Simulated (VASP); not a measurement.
Set up this calculation in VASP 6.6.1, as the native input.

| Property | Result |
| --- | --- |
| Task | relaxation of cell and atoms |
| Functional | PBE |
| Potentials or basis | VASP PAW PBE potentials, release 64 (Li_sv, Nb_sv, O) |
| Cutoff | 600 eV |
| k mesh | 6 × 6 × 6 |
| Occupations | gaussian, width 0.1 eV |
| Spin | no spin polarisation |
| Dipole correction | no |
| Further INCAR settings | ALGO = Normal; EDIFF = 1e-07; IBRION = 2; EDIFFG = -0.04; NSW = 90; ISIF = 3 |

The structure of LiNbO3 lies in POSCAR:

```
LiNbO3
1.0
    2.5752492000      1.4868208200      4.6247301100
   -2.5752492000      1.4868208200      4.6247301100
    0.0000000000     -2.9736416300      4.6247301100
Li Nb O
2 2 6
Direct
    0.7197000100      0.7197000100      0.7197000100
    0.2197000100      0.2197000100      0.2197000100
    0.9999400000      0.9999400000      0.9999400000
    0.4999400000      0.4999400000      0.4999400000
    0.2791299800      0.6412099900      0.8883500000
    0.6412099900      0.8883500000      0.2791299800
    0.8883500000      0.2791299800      0.6412099900
    0.3883500000      0.1412099900      0.7791299800
    0.7791299800      0.3883500000      0.1412099900
    0.1412099900      0.7791299800      0.3883500000
```

One way to write it, as run:

INCAR

```
PREC = Accurate ; ENCUT = 600
EDIFF = 1E-7 ; ISMEAR = 0
SIGMA = 0.1 ; LREAL = False
LASPH = True ; NELM = 100
ALGO = Normal ; ISIF = 3
LWAVE = False ; LCHARG = False
GGA = PE ; IBRION = 2
NSW = 90 ; EDIFFG = -0.04
```

KPOINTS

```
regular mesh
0
Gamma
  6 6 6
```

Potentials or basis: VASP PAW PBE potentials, release 64 (Li_sv, Nb_sv, O).

Command:

```console
$ cat potpaw_PBE.64/Li_sv/POTCAR potpaw_PBE.64/Nb_sv/POTCAR potpaw_PBE.64/O/POTCAR > POTCAR
$ mpirun -np 1 vasp_std > vasp.out
```

Results of the run:

```
Relaxed volume                        : 10.83 Å³/atom
Relaxed cell                          : a = 5.535 Å, b = 5.535 Å, c = 5.535 Å, α = 55.83°, β = 55.83°, γ = 55.83°
Space group after relaxing (to 0.1 Å) : R3c (No. 161)
Energy gained by relaxing             : 2.7 meV/atom
Ionic steps                           : 4
Pressure after relaxing               : 0.0 GPa
Largest force after relaxing          : 0.039 eV/Å
Band gap on the k mesh                : 3.52 eV (least direct gap 3.53 eV)
```

Caveat: the cutoff is under 1.25 times the usual one of these potentials, so pressure, stress and relaxed cells hold a basis-set (Pulay) error.

Wall time 13 min on 1 thread of Intel(R) Xeon(R) Platinum 8259CL CPU @ 2.50GHz (Skylake/Cascade Lake), with other jobs on the host, peak memory 0.42 GiB.
